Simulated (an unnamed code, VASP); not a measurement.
# MoS2 in VASP and in the unnamed code

```
Mo S
1.0
     3.22746    0.00000    0.00000
    -1.61373    2.79507    0.00000
     0.00000    0.00000    6.31247
Mo S
1 2
Direct
  0.00000 0.00000 0.50000
  0.66667 0.33333 0.74468
  0.33333 0.66667 0.25532
```

Alike in both runs: task single point; functional PBE-based screened hybrid with a share of 0.15 of exact exchange and HFSCREEN = 0.2; k mesh 5 × 5 × 2; occupations fermi-dirac, width 0.05 eV; no spin polarisation.

|  | VASP | unnamed code |
| --- | --- | --- |
| version | VASP 6.6.1 | unnamed code |
| potentials or method | VASP PAW PBE potentials, release 64 (Mo_sv, S) | unnamed-code PAW |
| plane-wave cutoff (eV) | 520 | 420 |
| valence electrons in the cell | 26 | 26 |

The unnamed code gave:

- gap on the k mesh at the Fermi level (eV): none
- pressure (GPa): -1.4
- traceless stress, the component that is largest in VASP (GPa): 0.16
- rms of the force components (eV/Å): 0.082

**Question.** Which values does VASP return?

**Answer.** gap on the k mesh at the Fermi level (eV): none; pressure (GPa): -1.6; traceless stress, the component that is largest in VASP (GPa): 0.13; rms of the force components (eV/Å): 0.089.

VASP's potentials were made for PBE, not for PBE-based screened hybrid. Atom by atom the forces differ by 0.007 eV/Å (rms over components). A gap of «none» marks a metal or a gap that the smearing closes.

The k mesh is coarse, so the values compare programs but aren't converged.

Run times:

- unnamed code: 7.9 s of wall time on 2 threads of an Intel Xeon 6975P-C (Granite Rapids), started by `dft run input.yaml --threads 2 --pin off --max-ram 5632MiB --backend cpu --events-out ev --progress --plain --runs-dir out`.

Each time is that of a single run on a shared host, so it is rough. A run may also have computed things that aren't shown. The unnamed code was a development build. These times show the scale of the cost.
